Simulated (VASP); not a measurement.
Set up this calculation in VASP 6.6.1, as the native input.

* Task: relaxation of cell and atoms
* Functional: PBE
* Potentials or basis: VASP PAW PBE potentials, release 64 (Zn, Pb_d, F)
* Cutoff: 600 eV
* k mesh: 4 × 4 × 4
* Occupations: gaussian, width 0.1 eV
* Spin: no spin polarisation
* Dipole correction: no
* Further INCAR settings: ALGO = Normal; EDIFF = 1e-06; IBRION = 2; EDIFFG = -0.04; NSW = 90; ISIF = 3

The structure of Zn2PbF lies in POSCAR:

```
Zn2PbF
1.0
    4.0860826000      0.0000000000      0.0000000000
    0.0000000000      4.0860826000      0.0000000000
    0.0000000000      0.0000000000      4.5246560900
Zn Pb F
2 1 1
Direct
    0.5000000000      0.5000000000      0.0000000000
    0.0000000000      0.0000000000      0.0000000000
    0.5000000000      0.5000000000      0.5000000000
    0.0000000000      0.0000000000      0.5000000000
```

The cell was generated, and may not be a known phase.

These files were run (other wordings do the same):

INCAR

```
PREC     = Accurate       # precision mode
ENCUT    = 600            # plane-wave cutoff, eV
EDIFF    = 1E-6           # SCF threshold, eV
ISMEAR   = 0              # smearing method
SIGMA    = 0.1            # smearing width, eV
LREAL    = False          # projectors in reciprocal space
LASPH    = True           # aspherical terms in the spheres
NELM     = 60             # most SCF steps
ALGO     = Normal         # electronic algorithm
ISIF     = 3              # what is computed and relaxed
LWAVE    = False          # write WAVECAR
LCHARG   = False          # write CHGCAR
GGA      = PE             # functional
IBRION   = 2              # ionic algorithm
NSW      = 90             # ionic steps
EDIFFG   = -0.04          # ionic threshold
```

KPOINTS

```
regular mesh
0
Gamma
  4 4 4
```

Potentials or basis: VASP PAW PBE potentials, release 64 (Zn, Pb_d, F).

Run with:

```bash
$ cat potpaw_PBE.64/Zn/POTCAR potpaw_PBE.64/Pb_d/POTCAR potpaw_PBE.64/F/POTCAR > POTCAR
$ mpirun -np 1 vasp_std > vasp.out
```

It gave:

| Quantity | Value |
| --- | --- |
| Relaxed volume | 19.94 Å³/atom |
| Relaxed cell | a = 3.756 Å, b = 3.756 Å, c = 5.652 Å, α = 90.00°, β = 90.00°, γ = 90.00° |
| Space group after relaxing (to 0.1 Å) | P4/mmm (No. 123) |
| Energy gained by relaxing | 509.4 meV/atom |
| Ionic steps | 5 |
| Pressure after relaxing | -0.1 GPa |
| Band gap on the k mesh | zero (an odd number of electrons rules out a gap without spin polarisation) |

Caveat: the k points lie up to 0.42 Å⁻¹ apart in the final cell, too coarse for converged energies and pressures of a metal; a cell axis changed by over 15 % at a fixed basis, so the end point is rough; spin-orbit coupling is left out, which moves the levels of the heavy elements.

It took 2.1 min on 1 thread of Intel Xeon 8481C, with other jobs on the host, peak memory 0.24 GiB.
